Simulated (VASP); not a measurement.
# Si62C (a cell with a defect) in VASP: a series of runs

Runs on Si62C (a cell with a defect). Level: PBEsol. Tasks: single point.

Program: VASP 6.6.1. These are calculated values, not measurements. Logs are shortened: lines on timing, memory, paths and dates and some standing lists are left out, and cuts for length are marked.

**1. The cell of the first run**

The cell holds a defect, 63 atoms: a = 10.860 Å, b = 10.860 Å, c = 10.860 Å, α = 90.00°, β = 90.00°, γ = 90.00°.

**2. Single point, PBEsol, collinear spin, zero start**

INCAR

```
PREC = Accurate
ENCUT = 520
EDIFF = 1E-6
ISMEAR = -1
SIGMA = 0.05
LREAL = Auto
LASPH = T
NELM = 150
ALGO = Normal
ISIF = 2
LWAVE = F
LCHARG = F
ISPIN = 2
MAGMOM = 0 0 0 0 0 0 0 0 0 0 0 0 0 0 0 0 0 0 0 0 0 0 0 0 0 0 0 0 0 0 0 0 0 0 0 0 0 0 0 0 0 0 0 0 0 0 0 0 0 0 0 0 0 0 0 0 0 0 0 0 0 0 0
LORBIT = 11
GGA = PS
NELECT = 253.0
NBANDS = 167
```

KPOINTS

```
Automatic mesh
0
Gamma
  1 1 1
```

POSCAR

```
Si62C
1.0
   10.8600000000      0.0000000000      0.0000000000
    0.0000000000     10.8600000000      0.0000000000
    0.0000000000      0.0000000000     10.8600000000
Si C
62 1
Direct
    0.4971668508     -0.0015127072      0.0010469613
    0.6310717311      0.1230826888      0.1197959484
    0.7768417127      0.2227356354     -0.0111686004
    0.8748852670      0.3669209024      0.1207255064
    0.7458754144      0.0004676796      0.2587189687
    0.8717402394      0.1280807551      0.3800284530
    0.1007086556      0.1030490792      0.1198079190
    0.2355619705      0.2392506446      0.0039210866
    0.3686126151      0.3694836096      0.1276672192
    0.5070106814      0.4908135359      0.0042711786
    0.6282330571      0.6280139042      0.1282786372
    0.7588909761      0.7624397790      0.0065036832
    0.8850894107      0.8898280847      0.1358072744
    0.2438039595     -0.0058732965      0.2431790055
    0.3759523941      0.1191645488      0.3671979742
    0.5025247698      0.2465055249      0.2454795580
    0.6227074586      0.3750114180      0.3736935543
    0.7517815838      0.4953566298      0.2473536832
    0.8760923573      0.6209852670      0.3737837937
    0.4893766114     -0.0022756906      0.5111130755
    0.6203167587      0.1283022099      0.6284786372
    0.7465965009      0.2543094843      0.5038699816
    0.8686534991      0.3839263352      0.6293073665
    0.7504977901     -0.0030040516      0.7443271639
    0.9259440147      0.0801226519      0.8444846225
    0.0007231123      0.5003406077      0.0029358195
    0.1284394107      0.6274142726      0.1224973297
    0.2425367403      0.7478591160     -0.0157370166
    0.3673267956      0.8675331492      0.1163720994
    0.0001442910      0.2454957643      0.2507021179
    0.1242230203      0.3775938306      0.3771651934
    0.2484434622      0.5014595764      0.2519806630
    0.3744581952      0.6256430939      0.3787141805
    0.4964260589      0.7511392265      0.2499425414
    0.6181511971      0.8720523020      0.3831959484
    0.0000407919      0.0017104972      0.5013571823
    0.1276243094      0.1350147330      0.6147767035
    0.2583865562      0.2519309392      0.4905348987
    0.3750724678      0.3761755064      0.6247496317
    0.5021311234      0.5011058011      0.5025712707
    0.6237742173      0.6281869245      0.6295238490
    0.7513677716      0.7450477901      0.4996384899
    0.8768872928      0.8722051565      0.6243008287
    0.2121721915      0.0048153775      0.7649811234
    0.3657893186      0.1222139963      0.8774000000
    0.4973275322      0.2517253223      0.7565580110
    0.6388837937      0.3645694291      0.8825385820
    0.7521544199      0.5103969613      0.7608239411
    0.8861464088      0.6408314917      0.8806219153
    0.0028616943      0.7498709945      0.2512188766
    0.1261543278      0.8731978821      0.3791035912
    0.0026313076      0.5077686924      0.5106809392
    0.1231642726      0.6419034991      0.6446609576
    0.2502564457      0.7504127072      0.5076884899
    0.3564364641      0.8790801105      0.6454194291
    0.0023931860      0.2548971455      0.7405123389
    0.1231976980      0.3744460405      0.8752382136
    0.2506424494      0.5008319521      0.7529939227
    0.3798755064      0.6176632597      0.8811157459
    0.4963532228      0.7514177716      0.7560848987
    0.6263108656      0.8769698895      0.8766948435
    0.0151469613      0.7931715470      0.7762881215
    0.0529018416     -0.0405389503     -0.1816213628
```

Potentials or basis: VASP PAW PBE potentials, release 64 (Si, C).

On the command line:

```bash
$ cat potpaw_PBE.64/Si/POTCAR potpaw_PBE.64/C/POTCAR > POTCAR
$ mpirun -np 1 vasp_gam > vasp.out
```

OUTCAR:

```text
PREC = Accurate
   ENCUT = 520
   EDIFF = 1E-6
   ISMEAR = -1
   LREAL = Auto
   LASPH = T
   NELM = 150
   ISIF = 2
   ISPIN = 2
   LORBIT = 11
   GGA = PS
   NELECT = 253.0

 ion  position               nearest neighbor table
   1  0.497  0.998  0.001-  61 2.35  29 2.36   2 2.37  45 2.38
   2  0.631  0.123  0.120-   5 2.37  16 2.37   1 2.37   3 2.39
   3  0.777  0.223  0.989-   4 2.37   2 2.39  47 2.44  25 2.73
   4  0.875  0.367  0.121-  30 2.36  26 2.37  18 2.37   3 2.37
   5  0.746  0.000  0.259-  13 2.35   6 2.35   2 2.37  35 2.39
   6  0.872  0.128  0.380-   5 2.35  22 2.35  30 2.35  36 2.36
   7  0.101  0.103  0.120-  30 2.37  14 2.37   8 2.43
   8  0.236  0.239  0.004-  45 2.35  57 2.37   9 2.43   7 2.43
   9  0.369  0.369  0.128-  16 2.35  32 2.36  10 2.41   8 2.43
  10  0.507  0.491  0.004-  59 2.36  47 2.38  11 2.40   9 2.41
  11  0.628  0.628  0.128-  18 2.36  34 2.36  10 2.40  12 2.43
  12  0.759  0.762  0.007-  49 2.35  61 2.37  13 2.40  11 2.43
  13  0.885  0.890  0.136-   5 2.35  50 2.35  12 2.40
  14  0.244  0.994  0.243-  51 2.35  29 2.36   7 2.37  15 2.39
  15  0.376  0.119  0.367-  38 2.35  16 2.36  20 2.39  14 2.39
  16  0.503  0.247  0.245-   9 2.35  15 2.36  17 2.36   2 2.37
  17  0.623  0.375  0.374-  22 2.35  40 2.36  18 2.36  16 2.36
[... 11 lines left out ...]
  29  0.367  0.868  0.116-   1 2.36  28 2.36  14 2.36  34 2.38
  30  0.000  0.245  0.251-   6 2.35   4 2.36   7 2.37  31 2.40
  31  0.124  0.378  0.377-  32 2.34  38 2.35  30 2.40  52 2.42
  32  0.248  0.501  0.252-  31 2.34  27 2.36   9 2.36  33 2.36
  33  0.374  0.626  0.379-  40 2.36  34 2.36  32 2.36  54 2.37
  34  0.496  0.751  0.250-  35 2.36  33 2.36  11 2.36  29 2.38
  35  0.618  0.872  0.383-  34 2.36  42 2.37   5 2.39  20 2.40
  36  0.000  0.002  0.501-  37 2.35  43 2.36   6 2.36  51 2.36
  37  0.128  0.135  0.615-  56 2.33  38 2.33  44 2.35  36 2.35
  38  0.258  0.252  0.491-  37 2.33  31 2.35  15 2.35  39 2.36
  39  0.375  0.376  0.625-  40 2.35  38 2.36  58 2.37  46 2.37
  40  0.502  0.501  0.503-  39 2.35  17 2.36  41 2.36  33 2.36
  41  0.624  0.628  0.630-  42 2.35  40 2.36  60 2.37  48 2.37
  42  0.751  0.745  0.500-  19 2.35  41 2.35  35 2.37  43 2.37
  43  0.877  0.872  0.624-  24 2.33  36 2.36  42 2.37  62 2.39
  44  0.212  0.005  0.765-  63 1.89  37 2.35  45 2.43  55 2.45  62 3.14
  45  0.366  0.122  0.877-   8 2.35   1 2.38  46 2.40  44 2.43
  46  0.497  0.252  0.757-  21 2.35  39 2.37  47 2.40  45 2.40
  47  0.639  0.365  0.883-  10 2.38  46 2.40  48 2.40   3 2.44
  48  0.752  0.510  0.761-  23 2.35  41 2.37  47 2.40  49 2.41
  49  0.886  0.641  0.881-  12 2.35  26 2.37  48 2.41  62 2.45
  50  0.003  0.750  0.251-  51 2.35  13 2.35  27 2.36  19 2.37
[... 9 lines left out ...]
  60  0.496  0.751  0.756-  59 2.36  61 2.36  41 2.37  55 2.38
  61  0.626  0.877  0.877-   1 2.35  60 2.36  24 2.36  12 2.37
  62  0.015  0.793  0.776-  63 1.91  43 2.39  49 2.45  53 2.47  44 3.14
  63  0.053  0.959  0.818-  44 1.89  62 1.91  25 1.92

  LATTYP: Found a simple cubic cell.
 ALAT       =    10.8600000000

  Lattice vectors:

 A1 = (  10.8600000000,   0.0000000000,   0.0000000000)
 A2 = (   0.0000000000,  10.8600000000,   0.0000000000)
 A3 = (   0.0000000000,   0.0000000000,  10.8600000000)

Analysis of symmetry for initial positions (statically):
=====================================================================
 Subroutine PRICEL returns:
 Original cell was already a primitive cell.

 Routine SETGRP: Setting up the symmetry group for a
 simple cubic supercell.

 Subroutine GETGRP returns: Found  1 space group operations
 (whereof  1 operations were pure point group operations)
 out of a pool of 48 trial point group operations.

The static configuration has the point symmetry C_1 .

Analysis of symmetry for dynamics (positions and initial velocities):
=====================================================================
 Subroutine PRICEL returns:
 Original cell was already a primitive cell.

 Routine SETGRP: Setting up the symmetry group for a
 simple cubic supercell.

[... 43 lines left out ...]
  ---------------------------------------------------
  free energy    TOTEN  =      -347.93204929 eV

  energy without entropy =     -347.83657306  energy(sigma->0) =     -347.88431118

 E-fermi :   5.7172     XC(G=0):  -9.4874

 val. band max:        5.7104141279   @ k =   0.0000   0.0000   0.0000
 cond. band min:       5.9329755003   @ k =   0.0000   0.0000   0.0000
 fundamental gap:      0.2225613725
 Fermi energy:         5.7171854873

 spin component 1

 k-point     1 :       0.0000    0.0000    0.0000
  band No.  band energies     occupation
      1      -6.8112      1.00000
      2      -6.1406      1.00000
      3      -5.2767      1.00000
      4      -5.2383      1.00000
      5      -5.2244      1.00000
      6      -5.2095      1.00000
[... 130 lines left out ...]
    137       6.7121      0.00000
    138       6.7534      0.00000
 Fermi energy:         5.7171854873

 spin component 2

 k-point     1 :       0.0000    0.0000    0.0000
  band No.  band energies     occupation
      1      -6.8112      1.00000
      2      -6.1406      1.00000
      3      -5.2767      1.00000
      4      -5.2383      1.00000
      5      -5.2244      1.00000
      6      -5.2095      1.00000
[... 130 lines left out ...]
    137       6.7121      0.00000
    138       6.7534      0.00000
 [bands above 138 left out]

------------------------ aborting loop because EDIFF is reached ----------------------------------------

  FORCE on cell =-STRESS in cart. coord.  units (eV):
  Direction    XX          YY          ZZ          XY          YZ          ZX
  --------------------------------------------------------------------------------------
  -------------------------------------------------------------------------------------
  Total       -7.5845120     -5.9401899      3.2229779     -3.2839419     -3.4088607      0.2441884
  in kB       -9.4874336     -7.4305581      4.0316093     -4.1078688     -4.2641293      0.3054543
  external PRESSURE =      -4.2954608 kB  Pullay stress =       0.0000000 kB

 VOLUME and BASIS-vectors are now :
 -----------------------------------------------------------------------------
  energy-cutoff  :      520.00
  volume of cell :     1280.82
      direct lattice vectors                 reciprocal lattice vectors
    10.860000000  0.000000000  0.000000000     0.092081031  0.000000000  0.000000000
     0.000000000 10.860000000  0.000000000     0.000000000  0.092081031  0.000000000
     0.000000000  0.000000000 10.860000000     0.000000000  0.000000000  0.092081031

 POSITION                                       TOTAL-FORCE (eV/Angst)
 -----------------------------------------------------------------------------------
      5.39923     10.84357      0.01137        -0.001754      0.003074      0.014561
      6.85344      1.33668      1.30098         0.008192      0.022822     -0.007131
      8.43650      2.41891     10.73871         0.021156     -0.024557     -0.026092
      9.50125      3.98476      1.31108        -0.009496      0.008551     -0.016701
      8.10021      0.00508      2.80969         0.002263      0.017888     -0.005572
      9.46710      1.39096      4.12711        -0.014910      0.012184      0.027211
[... 55 lines left out ...]
      0.16450      8.61384      8.43049        -0.106606     -0.055401     -0.143511
      0.57451     10.41975      8.88759        -0.047525     -0.208321     -0.356488
 -----------------------------------------------------------------------------------
    total drift:                                0.003371     -0.010121     -0.013396

  FREE ENERGIE OF THE ION-ELECTRON SYSTEM (eV)
  ---------------------------------------------------
  free  energy   TOTEN  =      -347.9320492934 eV

  energy  without entropy=     -347.8365730643  energy(sigma->0) =     -347.88431118

 total charge

# of ion       s       p       d       tot
------------------------------------------
    1        0.743   0.948   0.000   1.690
    2        0.742   0.936   0.000   1.677
    3        0.779   0.851   0.000   1.630
    4        0.742   0.940   0.000   1.682
    5        0.746   0.944   0.000   1.689
    6        0.743   0.953   0.000   1.697
[... 55 lines left out ...]
   62        0.730   0.869   0.000   1.599
   63        0.863   1.484   0.000   2.347
--------------------------------------------------
tot         47.207  59.061   0.000 106.268

 magnetization (x)

# of ion       s       p       d       tot
------------------------------------------
    1       -0.000  -0.000   0.000  -0.000
    2       -0.000   0.000   0.000   0.000
    3        0.000   0.000   0.000   0.000
    4       -0.000   0.000   0.000  -0.000
    5       -0.000  -0.000   0.000  -0.000
    6        0.000   0.000   0.000   0.000
[... 55 lines left out ...]
   62       -0.000  -0.000   0.000  -0.000
   63        0.000  -0.000   0.000  -0.000
--------------------------------------------------
tot         -0.000  -0.000   0.000  -0.000
```

It took 12 min on 1 thread of Intel Xeon Platinum 8488C (Sapphire Rapids), shared host; peak memory 1.5 GiB.

Results:

```
Free energy                                           : -347.9320 eV
Largest force                                         : 0.416 eV/Å
Net moment                                            : 0.00 μB per cell
Valence electrons inside the program's atomic spheres : Si 1.69, 1.68, 1.63, 1.70, 1.60, 1.66, 1.67, 1.62, 1.59, 1.71, 1.65 (each value once); C 2.35
```

Forces in eV/Å, atoms in the order of the input:
```
Si  -0.002  0.003  0.015
Si   0.008  0.023 -0.007
Si   0.021 -0.025 -0.026
Si  -0.009  0.009 -0.017
Si   0.002  0.018 -0.006
Si  -0.015  0.012  0.027
Si   0.050  0.169  0.248
Si  -0.005  0.016  0.022
Si   0.007  0.009  0.001
Si   0.004  0.014  0.003
Si   0.003  0.014  0.012
Si  -0.005  0.007 -0.009
Si   0.000 -0.010  0.002
Si   0.058  0.009  0.066
Si   0.029  0.018  0.031
Si   0.015  0.007  0.003
Si   0.004  0.008  0.003
Si   0.005 -0.004 -0.007
Si  -0.001 -0.001 -0.007
Si   0.028  0.012  0.012
Si  -0.008  0.015  0.033
Si  -0.014  0.007  0.028
Si   0.007 -0.015  0.025
Si  -0.024 -0.014 -0.019
Si   0.039 -0.103 -0.060
Si   0.005  0.015  0.006
Si   0.019  0.017 -0.009
Si   0.011  0.047 -0.002
Si   0.010  0.002  0.014
Si  -0.028  0.085  0.094
Si   0.013  0.046  0.043
Si   0.000  0.009 -0.008
Si   0.002 -0.003 -0.004
Si  -0.008  0.017  0.002
Si  -0.004  0.010 -0.016
Si  -0.006  0.001 -0.003
Si   0.009 -0.011 -0.009
Si   0.002  0.010  0.014
Si  -0.007  0.005  0.019
Si  -0.004 -0.004  0.009
Si  -0.003 -0.010  0.002
Si  -0.035 -0.018 -0.042
Si  -0.068 -0.011 -0.084
Si   0.042 -0.073 -0.065
Si  -0.033 -0.031  0.009
Si  -0.033 -0.003  0.039
Si  -0.007 -0.008  0.019
Si  -0.013 -0.017  0.008
Si  -0.022 -0.017 -0.010
Si   0.020 -0.005  0.005
Si   0.010  0.004  0.014
Si   0.001  0.015  0.031
Si   0.020  0.012  0.009
Si   0.010 -0.007 -0.017
Si   0.031 -0.016 -0.017
Si   0.021 -0.019  0.016
Si  -0.005  0.006  0.010
Si   0.004  0.009  0.022
Si   0.002  0.015  0.022
Si   0.007 -0.014  0.005
Si  -0.009  0.006 -0.002
Si  -0.107 -0.055 -0.144
C   -0.048 -0.208 -0.356
```

Caveat: the k points lie up to 0.58 Å⁻¹ apart; the cell carries a net charge on a neutralising background, which shifts energy and pressure; the cell is charged against a uniform background, so pressure and absolute levels hang on convention; no moment was typed at the start, so none could form; the PAW data sets were made with another functional, which shifts forces and pressure a little.

(Part 1 of 2 ends here.)
